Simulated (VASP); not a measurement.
# AgI (P6_3mc) in VASP: notebook, part 2 of 2

VASP 6.6.1. Earlier steps stand in the parts before.

## Step 3: Single point, r2SCAN

This run uses another cell than the first one, of 35.56 Å³/atom.

The input, POSCAR:

```
AgI
1.0
    4.6495702974      0.0000000000      0.0000000000
   -2.3247851487      4.0266459942      0.0000000000
    0.0000000000      0.0000000000      7.5983660798
Ag I
2 2
Direct
    0.6666666667      0.3333333333      0.6275119056
    0.3333333333      0.6666666667      0.1275119056
    0.6666666667      0.3333333333      0.0024880944
    0.3333333333      0.6666666667      0.5024880944
```

The input, INCAR.step1:

```
PREC = Accurate
ENCUT = 550
ISMEAR = -1
SIGMA = 0.08
LREAL = F
LASPH = T
NELM = 120
NBANDS = 26
GGA = PE
ALGO = Normal
EDIFF = 1E-5
LWAVE = T
LCHARG = F
GGA_COMPAT = F
```

The input, INCAR.step2:

```
PREC = Accurate
ENCUT = 550
EDIFF = 1E-6
ISMEAR = -1
SIGMA = 0.08
LREAL = F
LASPH = T
NELM = 120
ALGO = Normal
ISIF = 2
LWAVE = F
LCHARG = T
METAGGA = R2SCAN
LMIXTAU = T
LELF = T
LVHAR = T
NBANDS = 26
ISTART = 1
GGA_COMPAT = F
```

The input, KPOINTS:

```
regular mesh
0
Gamma
  8 8 4
```

Potentials or basis: VASP PAW PBE potentials, release 64 (Ag, I).

The run is started by

```console
> cat potpaw_PBE.64/Ag/POTCAR potpaw_PBE.64/I/POTCAR > POTCAR
> cp INCAR.step1 INCAR
> mpirun -np 1 vasp_std > vasp.out
> cp INCAR.step2 INCAR
> mpirun -np 1 vasp_std > vasp.out
```

OUTCAR:

```text
PREC = Accurate
   ENCUT = 550
   EDIFF = 1E-6
   ISMEAR = -1
   LREAL = F
   LASPH = T
   NELM = 120
   ISIF = 2
   METAGGA = R2SCAN
   ISTART = 1

 ion  position               nearest neighbor table
   1  0.667  0.333  0.628-   4 2.85   4 2.85   4 2.85   3 2.85
   2  0.333  0.667  0.128-   3 2.85   3 2.85   3 2.85   4 2.85
   3  0.667  0.333  0.002-   2 2.85   2 2.85   2 2.85   1 2.85
   4  0.333  0.667  0.502-   1 2.85   1 2.85   1 2.85   2 2.85

  LATTYP: Found a hexagonal cell.
 ALAT       =     4.6495702974
 C/A-ratio  =     1.6342082373

  Lattice vectors:

 A1 = (   4.6495702974,   0.0000000000,   0.0000000000)
 A2 = (  -2.3247851487,   4.0266459942,   0.0000000000)
 A3 = (   0.0000000000,   0.0000000000,   7.5983660798)

Analysis of symmetry for initial positions (statically):
=====================================================================
 Subroutine PRICEL returns:
 Original cell was already a primitive cell.

 Routine SETGRP: Setting up the symmetry group for a
 hexagonal supercell.

 Subroutine GETGRP returns: Found 12 space group operations
 (whereof  6 operations were pure point group operations)
 out of a pool of 24 trial point group operations.

The static configuration has the point symmetry C_3v.
 The point group associated with its full space group is C_6v.

Analysis of symmetry for dynamics (positions and initial velocities):
=====================================================================
 Subroutine PRICEL returns:
 Original cell was already a primitive cell.

 Routine SETGRP: Setting up the symmetry group for a
 hexagonal supercell.

 Subroutine GETGRP returns: Found 12 space group operations
 (whereof  6 operations were pure point group operations)
 out of a pool of 24 trial point group operations.

The dynamic configuration has the point symmetry C_3v.
 The point group associated with its full space group is C_6v.

 Subroutine INISYM returns: Found 12 space group operations
 (whereof  6 operations are pure point group operations),
 and found     1 'primitive' translations

----------------------------------------------------------------------------------------

                                     Primitive cell

  volume of cell :     142.2579

  direct lattice vectors                    reciprocal lattice vectors
     4.649570297  0.000000000  0.000000000     0.215073638  0.124172823  0.000000000
    -2.324785149  4.026645994  0.000000000     0.000000000  0.248345646  0.000000000
     0.000000000  0.000000000  7.598366080     0.000000000  0.000000000  0.131607242

  length of vectors
     4.649570297  4.649570297  7.598366080     0.248345646  0.248345646  0.131607242

  position of ions in fractional coordinates (direct lattice)
     0.666666667  0.333333333  0.627511906
     0.333333333  0.666666667  0.127511906
     0.666666667  0.333333333  0.002488094
     0.333333333  0.666666667  0.502488094

  ion indices of the primitive-cell ions
   primitive index   ion index
                 1           1
                 2           2
                 3           3
                 4           4

----------------------------------------------------------------------------------------

 KPOINTS: regular mesh

Automatic generation of k-mesh.
 Grid dimensions read from file:
 generate k-points for:    8    8    4

 Generating k-lattice:

  Cartesian coordinates                     Fractional coordinates (reciprocal lattice)
     0.026884205  0.015521603  0.000000000     0.125000000  0.000000000  0.000000000
     0.000000000  0.031043206  0.000000000     0.000000000  0.125000000  0.000000000
     0.000000000  0.000000000  0.032901810     0.000000000  0.000000000  0.250000000

  Length of vectors
     0.031043206  0.031043206  0.032901810

  Shift w.r.t. Gamma in fractional coordinates (k-lattice)
     0.000000000  0.000000000  0.000000000

 Subroutine IBZKPT returns following result:
 ===========================================

 Found     30 irreducible k-points:

 Following reciprocal coordinates:
            Coordinates               Weight
  0.000000  0.000000  0.000000      1.000000
  0.125000  0.000000  0.000000      6.000000
  0.250000  0.000000  0.000000      6.000000
  0.375000  0.000000  0.000000      6.000000
  0.500000  0.000000  0.000000      3.000000
  0.125000  0.125000  0.000000      6.000000
[... 16 lines left out ...]
  0.250000  0.000000  0.500000      6.000000
  0.375000  0.000000  0.500000      6.000000
 [... further k-points ...]
   k-points           NKPTS =     30   k-points in BZ     NKDIM =     30   number of bands    NBANDS=     26
   number of dos      NEDOS =    301   number of ions     NIONS =      4
   total plane-waves  NPLWV =  77760
   dimension x,y,z NGX =    36 NGY =   36 NGZ =   60
   dimension x,y,z NGXF=    72 NGYF=   72 NGZF=  120
   ions per type =               2   2
   NGX,Y,Z   is equivalent  to a cutoff of  12.87, 12.87, 13.13 a.u.
   NGXF,Y,Z  is equivalent  to a cutoff of  25.74, 25.74, 26.26 a.u.
 SYSTEM =  unknown system
   PREC   = accura    normal or accurate (medium, high low for compatibility)
   ISTART =      1    job   : 0-new  1-cont  2-samecut
   ICHARG =      0    charge: 1-file 2-atom 10-const
   ISPIN  =      1    spin polarized calculation?
   LNONCOLLINEAR =      F non collinear calculations
   LSORBIT =      F    spin-orbit coupling
   LASPH  =      T    aspherical Exc in radial PAW
   ENCUT  =  550.0 eV  40.42 Ry    6.36 a.u.   8.89  8.89 14.53*2*pi/ulx,y,z
   NELM   =    120;   NELMIN=  2; NELMDL=  0     # of ELM steps
   EDIFF  = 0.1E-05   stopping-criterion for ELM
   LREAL  =      F    real-space projection
   EDIFFG = 0.1E-04   stopping-criterion for IOM
   NSW    =      0    number of steps for IOM
   IBRION =     -1    ionic relax: 0-MD 1-quasi-New 2-CG
   NFREE  =      0    steps in history (QN), initial steepest desc. (CG)
   ISIF   =      2    stress and relaxation
   ISYM   =      2    0-nonsym 1-usesym 2-fastsym
   POTIM  = 0.5000    time-step for ionic-motion
   TEBEG  =    0.0;   TEEND  =   0.0 temperature during run
   PSTRESS=    0.0 pullay stress
   NELECT =      36.0000    total number of electrons
   NUPDOWN=      -1.0000    fix difference up-down
   EMIN   =  10.00;   EMAX   =-10.00  energy-range for DOS
   EFERMI =   0.00;   METHOD = LEGACY
   ISMEAR =    -1;   SIGMA  =   0.08  broadening in eV -4-tet -1-fermi 0-gaus
   EFERMI_NEDOS =   21; number of points for ismear=-14 and -15
   IALGO  =     38    algorithm
   IMIX   =      4    mixing-type and parameters
     AMIX     =   0.40;   BMIX     =  1.00
     AMIX_MAG =   1.60;   BMIX_MAG =  1.00
  volume/ion in A,a.u.               =      35.56       240.00
  Fermi-wavevector in a.u.,A,eV,Ry     =   1.035500  1.956812 14.588991  1.072261
  Thomas-Fermi vector in A             =   2.169846
   LORBIT       =      0    0 simple, 1 ext, 2 COOP (PROOUT), +10 PAW based schemes
   METAGGA = R2SCAN    functional components
   LHFCALC =     F    Hartree Fock is set to
   AEXX    =    0.0000 exact exchange contribution
   IVDW    =     0    specifies the selected vdW correction
   LEPSILON=     F    determine dielectric tensor
   LRPA    =     F    only Hartree local field effects (RPA)
 non-spin polarized calculation
  energy-cutoff  :      550.00
  volume of cell :      142.26
 maximum number of plane-waves:      4205
 NGX is ok and might be reduce to    36

 number of electron      36.0000007 magnetization

 Free energy of the ion-electron system (eV)
  ---------------------------------------------------
  ext. energy  EPLUGINS =         0.00000000
  ---------------------------------------------------
  free energy    TOTEN  =       -93.05301435 eV

  energy without entropy =      -93.05301384  energy(sigma->0) =      -93.05301410

 E-fermi :   3.4546     XC(G=0):  -8.7549

 val. band max:        2.4575836768   @ k =   0.0000   0.0000   0.0000
 cond. band min:       4.2867523101   @ k =   0.0000   0.0000   0.0000
 fundamental gap:      1.8291686333
 Fermi energy:         3.4545596834

 k-point     1 :       0.0000    0.0000    0.0000
  band No.  band energies     occupation
      1     -10.5411      2.00000
      2     -10.2665      2.00000
      3      -1.6285      2.00000
      4      -1.6275      2.00000
      5      -1.6275      2.00000
      6      -1.5263      2.00000
[... 18 lines left out ...]
     25       9.6418      0.00000
     26      10.0685      0.00000
[... 644 lines left out ...]
      4      -1.7873      2.00000
      5      -1.3694      2.00000
      6      -1.3694      2.00000
[... 18 lines left out ...]
     25      10.2906      0.00000
     26      10.2906      0.00000

 [... further k-points ...]
[... 5 lines left out ...]
  --------------------------------------------------------------------------------------
  -------------------------------------------------------------------------------------
  Total       -0.0903240     -0.0903240     -0.0917674      0.0000000      0.0000000      0.0000000
  in kB       -1.0172719     -1.0172719     -1.0335290      0.0000000      0.0000000      0.0000000
  external PRESSURE =      -1.0226909 kB  Pullay stress =       0.0000000 kB

 VOLUME and BASIS-vectors are now :
 -----------------------------------------------------------------------------
  energy-cutoff  :      550.00
  volume of cell :      142.26
      direct lattice vectors                 reciprocal lattice vectors
     4.649570297  0.000000000  0.000000000     0.215073638  0.124172823  0.000000000
    -2.324785149  4.026645994  0.000000000     0.000000000  0.248345646  0.000000000
     0.000000000  0.000000000  7.598366080     0.000000000  0.000000000  0.131607242

 POSITION                                       TOTAL-FORCE (eV/Angst)
 -----------------------------------------------------------------------------------
      2.32479      1.34222      4.76807         0.000000     -0.000000     -0.000769
     -0.00000      2.68443      0.96888         0.000000      0.000000     -0.000769
      2.32479      1.34222      0.01891         0.000000      0.000000      0.000769
     -0.00000      2.68443      3.81809        -0.000000      0.000000      0.000769
 -----------------------------------------------------------------------------------
    total drift:                               -0.000000      0.000000     -0.000841

  FREE ENERGIE OF THE ION-ELECTRON SYSTEM (eV)
  ---------------------------------------------------
  free  energy   TOTEN  =       -93.0530143496 eV

  energy  without entropy=      -93.0530138442  energy(sigma->0) =      -93.05301410
```

It took 12 min on 1 thread of Oxide Virtual Turin-like, shared host; peak memory 0.32 GiB.

Results:

```yaml
Free_energy: -93.0530 eV
Pressure: -0.1 GPa
Band_gap_on_the_k_mesh: 1.83 eV
```

Levels at points of the mesh, in eV from the valence-band top:
```
           k point  band 15  band 16  band 17  band 18  band 19  band 20  band 21  band 22
(0.00, 0.00, 0.00)    -0.68    -0.06     0.00     0.00     1.83     3.10     6.29     6.29
(0.50, 0.00, 0.00)    -2.09    -1.70    -0.97    -0.68     3.77     3.98     5.14     6.26
(0.00, 0.00, 0.50)    -0.35    -0.35    -0.35    -0.35     3.10     3.10     6.03     6.03
(0.50, 0.00, 0.50)    -1.18    -1.18    -1.17    -1.17     3.68     3.68     5.28     5.28
```

Caveat: the PAW data sets were made with another functional, which shifts forces and pressure a little; spin-orbit coupling is left out, which moves the levels of the heavy elements.

## Step 4: Relaxation of cell and atoms, r2SCAN

This run uses another cell than the first one, of 34.30 Å³/atom.

The input, POSCAR:

```
AgI
1.0
    4.5900000000      0.0000000000      0.0000000000
   -2.2950000000      3.9750566034      0.0000000000
    0.0000000000      0.0000000000      7.5200000000
Ag I
2 2
Direct
    0.6666666667      0.3333333333      0.6300000000
    0.3333333333      0.6666666667      0.1300000000
    0.6666666667      0.3333333333      0.0000000000
    0.3333333333      0.6666666667      0.5000000000
```

The input, INCAR.step1:

```
SYSTEM = AgI
PREC = Accurate ; ENCUT = 550
ISMEAR = -1 ; SIGMA = 0.08
LREAL = .FALSE. ; LASPH = .TRUE.
NELM = 120 ; GGA = PE
ALGO = Normal ; EDIFF = 1E-5
LWAVE = .TRUE. ; LCHARG = .FALSE.
GGA_COMPAT = .FALSE. ; IBRION = 2
ISIF = 3 ; EDIFFG = -0.005
NELMIN = 4 ; NSW = 100
```

The input, INCAR.step2:

```
SYSTEM = AgI
PREC = Accurate ; ENCUT = 550
EDIFF = 1E-7 ; ISMEAR = -1
SIGMA = 0.08 ; LREAL = .FALSE.
LASPH = .TRUE. ; NELM = 120
ALGO = Normal ; ISIF = 3
LWAVE = .FALSE. ; LCHARG = .FALSE.
METAGGA = R2SCAN ; LMIXTAU = .TRUE.
IBRION = 2 ; NSW = 100
EDIFFG = -0.002 ; ISTART = 1
GGA_COMPAT = .FALSE. ; NELMIN = 4
```

The input, KPOINTS:

```
Automatic mesh
0
G
  8 8 4
  0 0 0
```

Potentials or basis: VASP PAW PBE potentials, release 64 (Ag, I).

The run is started by

```console
> cat potpaw_PBE.64/Ag/POTCAR potpaw_PBE.64/I/POTCAR > POTCAR
> cp INCAR.step1 INCAR
> mpirun -np 1 vasp_std > vasp.out
> cp INCAR.step2 INCAR
> mpirun -np 1 vasp_std > vasp.out
```

OUTCAR:

```text
SYSTEM = AgI
   PREC = Accurate
   ENCUT = 550
   EDIFF = 1E-7
   ISMEAR = -1
   LREAL = .FALSE.
   LASPH = .TRUE.
   NELM = 120
   ISIF = 3
   METAGGA = R2SCAN
   IBRION = 2
   NSW = 100
   EDIFFG = -0.002
   ISTART = 1
   NELMIN = 4

 ion  position               nearest neighbor table
   1  0.667  0.333  0.630-   3 2.78   4 2.82   4 2.82   4 2.82
   2  0.333  0.667  0.130-   4 2.78   3 2.82   3 2.82   3 2.82
   3  0.667  0.333  0.000-   1 2.78   2 2.82   2 2.82   2 2.82
   4  0.333  0.667  0.500-   2 2.78   1 2.82   1 2.82   1 2.82

  LATTYP: Found a hexagonal cell.
 ALAT       =     4.5900000000
 C/A-ratio  =     1.6383442266

  Lattice vectors:

 A1 = (   4.5900000000,   0.0000000000,   0.0000000000)
[... 375 lines left out ...]

 number of electron      36.0000007 magnetization

 Free energy of the ion-electron system (eV)
  ---------------------------------------------------
  ext. energy  EPLUGINS =         0.00000000
  ---------------------------------------------------
  free energy    TOTEN  =       -93.05190998 eV

  energy without entropy =      -93.05190947  energy(sigma->0) =      -93.05190973

 E-fermi :   3.4924     XC(G=0):  -8.7718

 val. band max:        2.4957442696   @ k =   0.0000   0.0000   0.0000
 cond. band min:       4.3250701244   @ k =   0.0000   0.0000   0.0000
 fundamental gap:      1.8293258548
 Fermi energy:         3.4923774055

 k-point     1 :       0.0000    0.0000    0.0000
  band No.  band energies     occupation
      1     -10.5224      2.00000
      2     -10.2450      2.00000
      3      -1.6112      2.00000
      4      -1.6102      2.00000
      5      -1.6102      2.00000
      6      -1.5112      2.00000
[... 589 lines left out ...]
     21       7.8278      0.00000
     22       7.8278      0.00000

 [... further k-points ...]
[... 5 lines left out ...]
  --------------------------------------------------------------------------------------
  -------------------------------------------------------------------------------------
  Total        0.0026760      0.0026760      0.0049165      0.0000000     -0.0000000      0.0000000
  in kB        0.0302441      0.0302441      0.0555664      0.0000000     -0.0000000      0.0000000
  external PRESSURE =       0.0386848 kB  Pullay stress =       0.0000000 kB
[... 19 lines left out ...]
  FREE ENERGIE OF THE ION-ELECTRON SYSTEM (eV)
  ---------------------------------------------------
  free  energy   TOTEN  =       -93.0519099762 eV

  energy  without entropy=      -93.0519094740  energy(sigma->0) =      -93.05190973

 reached required accuracy - stopping structural energy minimisation
```

OUTCAR.step1:

```text
SYSTEM = AgI
   PREC = Accurate
   ENCUT = 550
   ISMEAR = -1
   LREAL = .FALSE.
   LASPH = .TRUE.
   NELM = 120
   GGA = PE
[... 1020 lines left out ...]
  -------------------------------------------------------------------------------------
  Total       -0.0124767     -0.0124767     -0.0140261      0.0000000     -0.0000000      0.0000000
  in kB       -0.1374897     -0.1374897     -0.1545629      0.0000000     -0.0000000      0.0000000
  external PRESSURE =      -0.1431808 kB  Pullay stress =       0.0000000 kB
[... 19 lines left out ...]
  FREE ENERGIE OF THE ION-ELECTRON SYSTEM (eV)
  ---------------------------------------------------
  free  energy   TOTEN  =        -9.5789907682 eV

  energy  without entropy=       -9.5789834833  energy(sigma->0) =       -9.57898713

 reached required accuracy - stopping structural energy minimisation
```

Wall time 1.8 h (1 thread of Oxide Virtual Turin-like, shared host); peak memory 0.33 GiB.

Results:

```yaml
Free_energy: -93.0519 eV
Relaxed_volume: 35.44 Å³/atom
Relaxed_cell: a = 4.644 Å, b = 4.644 Å, c = 7.589 Å, α = 90.00°, β = 90.00°, γ = 120.00°
Space_group_after_relaxing_to_0.1_Å: P6_3mc (No. 186)
Energy_gained_by_relaxing: 4.2 meV/atom
Ionic_steps: 12
Pressure_after_relaxing: 0.0 GPa
Band_gap_on_the_k_mesh: 1.83 eV
```

Step by step:
| step | energy change (eV) | largest force (eV/Å) | pressure (GPa) | volume (Å³) |
| --- | --- | --- | --- | --- |
| 1 | 0.0000 | 0.0797 | 1.05 | 137.21 |
| 2 | -0.0161 | 0.0239 | 0.01 | 141.72 |
| 3 | -0.0161 | 0.0229 | -0.02 | 141.83 |
| 4 | -0.0162 | 0.0166 | -0.01 | 141.77 |
| 5 | -0.0162 | 0.0098 | 0.01 | 141.71 |
| 6 | -0.0162 | 0.0037 | 0.03 | 141.59 |
| 7 | -0.0163 | 0.0055 | 0.01 | 141.67 |
| 8 | -0.0163 | 0.0050 | 0.01 | 141.69 |
| 9 | -0.0165 | 0.0038 | 0.00 | 141.75 |
| 10 | -0.0167 | 0.0006 | -0.02 | 141.87 |
| 11 | -0.0167 | 0.0002 | 0.03 | 141.64 |
| 12 | -0.0167 | 0.0002 | 0.00 | 141.76 |

Final structure:
```xyz
4
Lattice="4.6442 0.0000 0.0000 -2.3221 4.0220 0.0000 0.0000 0.0000 7.5892" Properties=species:S:1:pos:R:3 pbc="T T T"
Ag    2.3221    1.3407    4.7623
Ag    0.0000    2.6814    0.9677
I     2.3221    1.3407    0.0189
I     0.0000    2.6814    3.8135
```

Levels at points of the mesh, in eV from the valence-band top:
| k point | band 15 | band 16 | band 17 | band 18 | band 19 | band 20 | band 21 | band 22 |
| --- | --- | --- | --- | --- | --- | --- | --- | --- |
| (0.00, 0.00, 0.00) | -0.68 | -0.06 | 0.00 | 0.00 | 1.83 | 3.10 | 6.28 | 6.28 |
| (0.50, 0.00, 0.00) | -2.10 | -1.71 | -0.98 | -0.68 | 3.77 | 3.98 | 5.14 | 6.27 |
| (0.00, 0.00, 0.50) | -0.35 | -0.35 | -0.35 | -0.35 | 3.10 | 3.10 | 6.03 | 6.03 |
| (0.50, 0.00, 0.50) | -1.19 | -1.19 | -1.18 | -1.18 | 3.67 | 3.67 | 5.28 | 5.28 |

Caveat: the PAW data sets were made with another functional, which shifts forces and pressure a little; spin-orbit coupling is left out, which moves the levels of the heavy elements. Zero-point motion and thermal expansion aren't in these numbers.

## Step 5: Summary

```csv
task,cell,k mesh,smearing,gap on the mesh (eV),pressure (GPa)
single point,"a = 4.743, b = 4.743, c = 7.507 Å, angles 90.0, 90.0, 120.0°, 4 atoms, atomic positions A",6 × 6 × 4,gaussian 0.01 eV,1.85,-0.8
single point,"a = 4.650, b = 4.650, c = 7.598 Å, angles 90.0, 90.0, 120.0°, 4 atoms, atomic positions A",8 × 8 × 4,fermi-dirac 0.08 eV,1.83,-0.1
relaxation of cell and atoms,"relaxed from a = 4.590, b = 4.590, c = 7.520 Å, angles 90.0, 90.0, 120.0°, 4 atoms, atomic positions B",8 × 8 × 4,fermi-dirac 0.08 eV,1.83,0.0
```

Alike in all rows: level r2SCAN; potentials or basis VASP PAW PBE potentials, release 64 (Ag, I); no spin polarisation; cutoff (eV) 550.

Caveats: the PAW data sets were made with another functional, which shifts forces and pressure a little; spin-orbit coupling is left out, which moves the levels of the heavy elements.

Total energies depend on the potentials used, so only differences within one code and one set of settings carry meaning.
